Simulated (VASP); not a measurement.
# CdH2: single point with PBEsol

Crystal: CdH2.

```
Cd H
1.0
     0.00000    2.45046    2.45046
     2.45046    0.00000    2.45046
     2.45046    2.45046    0.00000
Cd H
1 2
Direct
  0.00000 0.00000 0.00000
  0.75000 0.75000 0.75000
  0.25000 0.25000 0.25000
```

| Item | Value |
| --- | --- |
| Program | VASP 6.6.1 |
| Task | single point |
| Functional | PBEsol |
| Potentials or basis | VASP PAW PBE potentials, release 64 (Cd, H) |
| Cutoff | 500 eV |
| k mesh | 14 × 14 × 14 |
| Occupations | gaussian, width 0.1 eV |
| Spin | collinear spin |
| Starting moments | [0.5, 0.5, 1.0] μB |

* Pressure: 5.8 GPa
* Band gap on the k mesh: zero (filled and empty bands overlap)
* Net moment: 0.00 μB per cell
* Valence electrons inside the program's atomic spheres: Cd 10.32; H 0.50

Levels at points of the mesh, in eV from the Fermi level:
Spin up:
| k point | band 3 | band 4 | band 5 | band 6 | band 7 | band 8 | band 9 | band 10 | band 11 | band 12 |
| --- | --- | --- | --- | --- | --- | --- | --- | --- | --- | --- |
| (0.00, 0.00, 0.00) | -8.94 | -8.94 | -8.59 | -8.59 | 0.35 | 11.07 | 11.07 | 11.07 | 11.35 | 12.72 |
| (0.50, 0.00, 0.00) | -8.89 | -8.39 | -8.39 | -5.74 | -4.53 | 6.01 | 6.15 | 8.27 | 8.27 | 11.94 |
| (0.50, 0.50, 0.00) | -8.38 | -8.36 | -8.36 | -5.85 | -0.86 | 0.38 | 4.01 | 4.01 | 8.13 | 15.54 |
Spin down:
| k point | band 3 | band 4 | band 5 | band 6 | band 7 | band 8 | band 9 | band 10 | band 11 | band 12 |
| --- | --- | --- | --- | --- | --- | --- | --- | --- | --- | --- |
| (0.00, 0.00, 0.00) | -8.94 | -8.94 | -8.59 | -8.59 | 0.35 | 11.07 | 11.07 | 11.07 | 11.35 | 12.72 |
| (0.50, 0.00, 0.00) | -8.89 | -8.39 | -8.39 | -5.74 | -4.53 | 6.01 | 6.15 | 8.27 | 8.27 | 11.94 |
| (0.50, 0.50, 0.00) | -8.38 | -8.36 | -8.36 | -5.85 | -0.86 | 0.38 | 4.01 | 4.01 | 8.13 | 15.54 |

It took 2.6 min on 1 thread of Intel Xeon 8481C, with other jobs on the host, peak memory 0.22 GiB.

Caveat: the cell stands under pressure; the PAW data sets were made with another functional, which shifts forces and pressure a little.
